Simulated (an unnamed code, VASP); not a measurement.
**Nb in VASP and in the unnamed code**

```
Nb
1.0
     0.00000    2.44159    1.58703
     2.44159    0.00000    1.58703
     2.44159    2.44159    0.00000
Nb
1
Direct
  0.00000 0.00000 0.00000
```

Alike in both runs: task single point; functional PBEsol; k mesh 22 × 22 × 22; occupations gaussian, width 0.15 eV; no spin polarisation.

|  | VASP | unnamed code |
| --- | --- | --- |
| version | VASP 6.6.1 | unnamed code |
| potentials or method | VASP PAW PBE potentials, release 64 (Nb_sv) | scalar-relativistic, plane waves, PAW |
| plane-wave cutoff (eV) | 520 | 420 |
| valence electrons in the cell | 13 | 13 |

|  | VASP | unnamed code | unnamed code less VASP |
| --- | --- | --- | --- |
| gap on the k mesh at the Fermi level (eV) | none | none | - |
| pressure (GPa) | -12.0 | -11.7 | +0.25 |
| traceless stress, the component that is largest in VASP (GPa) | 4.42 | 4.46 | +0.040 |

VASP's potentials were made for PBE, not for PBEsol. A gap of «none» marks a metal or a gap that the smearing closes.

Run times:

|  | VASP | unnamed code |
| --- | --- | --- |
| wall time | not given | 10 s |
| run on | 1 core | 1 thread |
| processor | Intel Xeon Platinum 8488C (Sapphire Rapids) | Arm Neoverse V1 |
| launch command | `mpirun -np 1 vasp_std > vasp.out` | `dft run input.yaml --threads 1 --pin off --max-ram 2560MiB --backend cpu --events-out ev --progress --plain --runs-dir out` |

Each run was timed once on a host shared with other jobs, which can slow it. A time includes anything else that the run computed. The unnamed code was a development build. These times show the scale of the cost.
